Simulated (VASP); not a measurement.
# Ni (Fm-3m) in VASP: a series of runs

Runs on Ni. Level: r2SCAN. Tasks: single point.

Program: VASP 6.6.1. These are calculated values, not measurements. Logs are shortened: lines on timing, memory, paths and dates and some standing lists are left out, and cuts for length are marked.

### 1 The cell of the first run

The structure is cubic, space group Fm-3m (No. 225). The conventional cell has a = 3.466 Å, b = 3.466 Å, c = 3.466 Å, α = 90.00°, β = 90.00°, γ = 90.00°. Within 3.2 Å of Ni (site symmetry m-3m) lie 12 Ni at 2.45 Å.

### 2 Single point, r2SCAN

POSCAR reads:

```
Ni
1.0
    0.0000000000      1.7330608651      1.7330608651
    1.7330608651      0.0000000000      1.7330608651
    1.7330608651      1.7330608651      0.0000000000
Ni
1
Direct
    0.0000000000      0.0000000000      0.0000000000
```

INCAR.step1 reads:

```
PREC = Accurate ; ENCUT = 520
ISMEAR = -1 ; SIGMA = 0.1
LREAL = F ; LASPH = T
NELM = 100 ; NBANDS = 11
GGA = PE ; ALGO = Normal
EDIFF = 1E-4 ; LWAVE = T
LCHARG = F
```

INCAR.step2 reads:

```
PREC = Accurate ; ENCUT = 520
EDIFF = 1E-6 ; ISMEAR = -1
SIGMA = 0.1 ; LREAL = F
LASPH = T ; NELM = 100
ALGO = Normal ; ISIF = 2
LWAVE = F ; LCHARG = F
METAGGA = R2SCAN ; LMIXTAU = T
NBANDS = 11 ; ISTART = 1
```

KPOINTS reads:

```
regular mesh
0
Gamma
  5 5 5
```

Potentials or basis: VASP PAW PBE potentials, release 64 (Ni).

Started as:

```
> cat potpaw_PBE.64/Ni/POTCAR > POTCAR
> cp INCAR.step1 INCAR
> mpirun -np 1 vasp_std > vasp.out
> cp INCAR.step2 INCAR
> mpirun -np 1 vasp_std > vasp.out
```

OUTCAR:

```text
PREC = Accurate
   ENCUT = 520
   EDIFF = 1E-6
   ISMEAR = -1
   LREAL = F
   LASPH = T
   NELM = 100
   ISIF = 2
   METAGGA = R2SCAN
   ISTART = 1

 ion  position               nearest neighbor table
   1  0.000  0.000  0.000-

  LATTYP: Found a face centered cubic cell.
 ALAT       =     3.4661217302

  Lattice vectors:

 A1 = (   0.0000000000,   1.7330608651,   1.7330608651)
 A2 = (   1.7330608651,   0.0000000000,   1.7330608651)
 A3 = (   1.7330608651,   1.7330608651,   0.0000000000)

Analysis of symmetry for initial positions (statically):
=====================================================================
 Subroutine PRICEL returns:
 Original cell was already a primitive cell.

 Routine SETGRP: Setting up the symmetry group for a
 face centered cubic supercell.

 Subroutine GETGRP returns: Found 48 space group operations
 (whereof 48 operations were pure point group operations)
 out of a pool of 48 trial point group operations.

The static configuration has the point symmetry O_h .

Analysis of symmetry for dynamics (positions and initial velocities):
=====================================================================
 Subroutine PRICEL returns:
 Original cell was already a primitive cell.

 Routine SETGRP: Setting up the symmetry group for a
 face centered cubic supercell.

 Subroutine GETGRP returns: Found 48 space group operations
 (whereof 48 operations were pure point group operations)
 out of a pool of 48 trial point group operations.

The dynamic configuration has the point symmetry O_h .

 Subroutine INISYM returns: Found 48 space group operations
 (whereof 48 operations are pure point group operations),
 and found     1 'primitive' translations

----------------------------------------------------------------------------------------

                                     Primitive cell

  volume of cell :      10.4105

  direct lattice vectors                    reciprocal lattice vectors
     0.000000000  1.733060865  1.733060865    -0.288506890  0.288506890  0.288506890
     1.733060865  0.000000000  1.733060865     0.288506890 -0.288506890  0.288506890
     1.733060865  1.733060865  0.000000000     0.288506890  0.288506890 -0.288506890

  length of vectors
     2.450918180  2.450918180  2.450918180     0.499708591  0.499708591  0.499708591

  position of ions in fractional coordinates (direct lattice)
     0.000000000  0.000000000  0.000000000

  ion indices of the primitive-cell ions
   primitive index   ion index
                 1           1

----------------------------------------------------------------------------------------

 KPOINTS: regular mesh

Automatic generation of k-mesh.
 Grid dimensions read from file:
 generate k-points for:    5    5    5

 Generating k-lattice:

  Cartesian coordinates                     Fractional coordinates (reciprocal lattice)
    -0.057701378  0.057701378  0.057701378     0.200000000  0.000000000  0.000000000
     0.057701378 -0.057701378  0.057701378     0.000000000  0.200000000  0.000000000
     0.057701378  0.057701378 -0.057701378     0.000000000  0.000000000  0.200000000

  Length of vectors
     0.099941718  0.099941718  0.099941718

  Shift w.r.t. Gamma in fractional coordinates (k-lattice)
     0.000000000  0.000000000  0.000000000

 Subroutine IBZKPT returns following result:
 ===========================================

 Found     10 irreducible k-points:

 Following reciprocal coordinates:
            Coordinates               Weight
  0.000000  0.000000  0.000000      1.000000
  0.200000  0.000000  0.000000      8.000000
  0.400000  0.000000  0.000000      8.000000
  0.200000  0.200000  0.000000      6.000000
  0.400000  0.200000  0.000000     24.000000
 -0.400000  0.200000  0.000000     24.000000
 -0.200000  0.200000  0.000000     12.000000
  0.400000  0.400000  0.000000      6.000000
 -0.400000  0.400000  0.000000     12.000000
 -0.400000  0.400000  0.200000     24.000000
   k-points           NKPTS =     10   k-points in BZ     NKDIM =     10   number of bands    NBANDS=     11
   number of dos      NEDOS =    301   number of ions     NIONS =      1
   total plane-waves  NPLWV =   5832
   dimension x,y,z NGX =    18 NGY =   18 NGZ =   18
   dimension x,y,z NGXF=    36 NGYF=   36 NGZF=   36
   ions per type =               1
   NGX,Y,Z   is equivalent  to a cutoff of  12.21, 12.21, 12.21 a.u.
   NGXF,Y,Z  is equivalent  to a cutoff of  24.42, 24.42, 24.42 a.u.
 SYSTEM =  unknown system
   PREC   = accura    normal or accurate (medium, high low for compatibility)
   ISTART =      1    job   : 0-new  1-cont  2-samecut
   ICHARG =      0    charge: 1-file 2-atom 10-const
   ISPIN  =      1    spin polarized calculation?
   LNONCOLLINEAR =      F non collinear calculations
   LSORBIT =      F    spin-orbit coupling
   LASPH  =      T    aspherical Exc in radial PAW
   ENCUT  =  520.0 eV  38.22 Ry    6.18 a.u.   4.56  4.56  4.56*2*pi/ulx,y,z
   NELM   =    100;   NELMIN=  2; NELMDL=  0     # of ELM steps
   EDIFF  = 0.1E-05   stopping-criterion for ELM
   LREAL  =      F    real-space projection
   EDIFFG = 0.1E-04   stopping-criterion for IOM
   NSW    =      0    number of steps for IOM
   IBRION =     -1    ionic relax: 0-MD 1-quasi-New 2-CG
   NFREE  =      0    steps in history (QN), initial steepest desc. (CG)
   ISIF   =      2    stress and relaxation
   ISYM   =      2    0-nonsym 1-usesym 2-fastsym
   POTIM  = 0.5000    time-step for ionic-motion
   TEBEG  =    0.0;   TEEND  =   0.0 temperature during run
   PSTRESS=    0.0 pullay stress
   NELECT =      10.0000    total number of electrons
   NUPDOWN=      -1.0000    fix difference up-down
   EMIN   =  10.00;   EMAX   =-10.00  energy-range for DOS
   EFERMI =   0.00;   METHOD = LEGACY
   ISMEAR =    -1;   SIGMA  =   0.10  broadening in eV -4-tet -1-fermi 0-gaus
   EFERMI_NEDOS =   21; number of points for ismear=-14 and -15
   IALGO  =     38    algorithm
   IMIX   =      4    mixing-type and parameters
     AMIX     =   0.40;   BMIX     =  1.00
     AMIX_MAG =   1.60;   BMIX_MAG =  1.00
  volume/ion in A,a.u.               =      10.41        70.25
  Fermi-wavevector in a.u.,A,eV,Ry     =   1.615292  3.052459 35.499885  2.609168
  Thomas-Fermi vector in A             =   2.710063
   LORBIT       =      0    0 simple, 1 ext, 2 COOP (PROOUT), +10 PAW based schemes
   METAGGA = R2SCAN    functional components
   LHFCALC =     F    Hartree Fock is set to
   AEXX    =    0.0000 exact exchange contribution
   IVDW    =     0    specifies the selected vdW correction
   LEPSILON=     F    determine dielectric tensor
   LRPA    =     F    only Hartree local field effects (RPA)
 non-spin polarized calculation
  energy-cutoff  :      520.00
  volume of cell :       10.41
 maximum number of plane-waves:       291
 NGX is ok and might be reduce to    18
   NGX =  9   NGY =  9   NGZ =  9

 number of electron       9.9999995 magnetization

 Free energy of the ion-electron system (eV)
  ---------------------------------------------------
  ext. energy  EPLUGINS =         0.00000000
  ---------------------------------------------------
  free energy    TOTEN  =       -11.77270781 eV

  energy without entropy =      -11.67789669  energy(sigma->0) =      -11.72530225

 E-fermi :   9.7198     XC(G=0): -14.6450

 val. band max:        9.7042026866   @ k =  -0.4000   0.4000   0.0000
 cond. band min:      10.0255589720   @ k =  -0.2000   0.2000   0.0000
 fundamental gap:      0.3213562855
 Fermi energy:         9.7197544234

 k-point     1 :       0.0000    0.0000    0.0000
  band No.  band energies     occupation
      1       0.1387      2.00000
      2       7.6787      2.00000
      3       7.6787      2.00000
      4       7.6787      2.00000
      5       8.8146      1.99977
      6       8.8146      1.99977
      7      34.7476      0.00000
      8      39.4306      0.00000
      9      39.4306      0.00000
     10      39.4308      0.00000
     11      42.3716      0.00000

 k-point     2 :       0.2000    0.0000    0.0000
  band No.  band energies     occupation
      1       1.7419      2.00000
      2       7.3186      2.00000
      3       7.8959      2.00000
      4       7.8959      2.00000
      5       8.8119      1.99977
      6       8.8119      1.99977
      7      28.0331      0.00000
      8      35.4231      0.00000
      9      37.5707      0.00000
     10      37.5708      0.00000
     11      43.7258      0.00000

 k-point     3 :       0.4000    0.0000    0.0000
  band No.  band energies     occupation
      1       4.5858      2.00000
      2       7.6544      2.00000
      3       7.6545      2.00000
      4       8.2536      2.00000
      5       9.5005      1.79910
      6       9.5006      1.79904
      7      18.4947      0.00000
      8      33.5450      0.00000
      9      36.5980      0.00000
     10      36.5981      0.00000
     11      39.8873      0.00000

 k-point     4 :       0.2000    0.2000    0.0000
  band No.  band energies     occupation
      1       2.2433      2.00000
      2       6.9271      2.00000
      3       8.2161      2.00000
      4       8.2996      2.00000
      5       8.2996      2.00000
      6       9.0799      1.99668
      7      32.4016      0.00000
      8      32.4017      0.00000
      9      32.4541      0.00000
     10      33.4465      0.00000
     11      39.7623      0.00000
[... 43 lines left out ...]
 k-point     8 :       0.4000    0.4000    0.0000
  band No.  band energies     occupation
      1       4.9121      2.00000
      2       5.8086      2.00000
      3       9.5218      1.75725
      4       9.6078      1.50774
      5       9.6078      1.50770
      6      10.3565      0.00343
      7      22.9740      0.00000
      8      26.7059      0.00000
      9      26.7059      0.00000
     10      30.9451      0.00000
     11      35.3024      0.00000

 k-point     9 :      -0.4000    0.4000    0.0000
  band No.  band energies     occupation
      1       5.4746      2.00000
      2       5.9642      2.00000
      3       8.3356      2.00000
      4       9.1660      1.99216
      5       9.7042      1.07760
      6      15.0619      0.00000
      7      19.3327      0.00000
      8      20.7429      0.00000
      9      27.4958      0.00000
     10      32.5974      0.00000
     11      41.3279      0.00000

 k-point    10 :      -0.4000    0.4000    0.2000
  band No.  band energies     occupation
      1       5.9214      2.00000
      2       6.5021      2.00000
      3       7.1102      2.00000
      4       8.8361      1.99971
      5       9.6013      1.53140
      6      13.9419      0.00000
      7      20.6180      0.00000
      8      22.4386      0.00000
      9      24.7307      0.00000
     10      39.6219      0.00000
     11      41.6412      0.00000

------------------------ aborting loop because EDIFF is reached ----------------------------------------

  FORCE on cell =-STRESS in cart. coord.  units (eV):
  Direction    XX          YY          ZZ          XY          YZ          ZX
  --------------------------------------------------------------------------------------
  -------------------------------------------------------------------------------------
  Total        0.2230326      0.2230326      0.2230326      0.0000000     -0.0000000     -0.0000000
  in kB       34.3247531     34.3247531     34.3247531      0.0000000     -0.0000000     -0.0000000
  external PRESSURE =      34.3247531 kB  Pullay stress =       0.0000000 kB

 VOLUME and BASIS-vectors are now :
 -----------------------------------------------------------------------------
  energy-cutoff  :      520.00
  volume of cell :       10.41
      direct lattice vectors                 reciprocal lattice vectors
     0.000000000  1.733060865  1.733060865    -0.288506890  0.288506890  0.288506890
     1.733060865  0.000000000  1.733060865     0.288506890 -0.288506890  0.288506890
     1.733060865  1.733060865  0.000000000     0.288506890  0.288506890 -0.288506890

 POSITION                                       TOTAL-FORCE (eV/Angst)
 -----------------------------------------------------------------------------------
      0.00000      0.00000      0.00000         0.000000      0.000000      0.000000
 -----------------------------------------------------------------------------------
    total drift:                                0.000000     -0.000000     -0.000000

  FREE ENERGIE OF THE ION-ELECTRON SYSTEM (eV)
  ---------------------------------------------------
  free  energy   TOTEN  =       -11.7727078084 eV

  energy  without entropy=      -11.6778966878  energy(sigma->0) =      -11.72530225
```

It took 5.5 s on 1 thread of Intel Xeon 6975P-C (Granite Rapids), shared host; peak memory 0.12 GiB.

Results:

| Item | Value |
| --- | --- |
| Free energy | -11.7727 eV |
| Pressure | 3.4 GPa |
| Band gap on the k mesh | zero (band 5 reaches 9.70 eV, above the bottom of band 6 at 8.81 eV) |

Levels at points of the mesh, in eV from the Fermi level:
```
           k point  band 2  band 3  band 4  band 5  band 6  band 7  band 8  band 9
(0.00, 0.00, 0.00)   -2.04   -2.04   -2.04   -0.91   -0.91   25.03   29.71   29.71
```

Caveat: the k points lie up to 0.63 Å⁻¹ apart; the PAW data sets were made with another functional, which shifts forces and pressure a little; the run has no spin polarisation. Spin polarisation is off, so any magnetic state and its effect on volume and gap are missing.

(Part 1 of 2 ends here.)
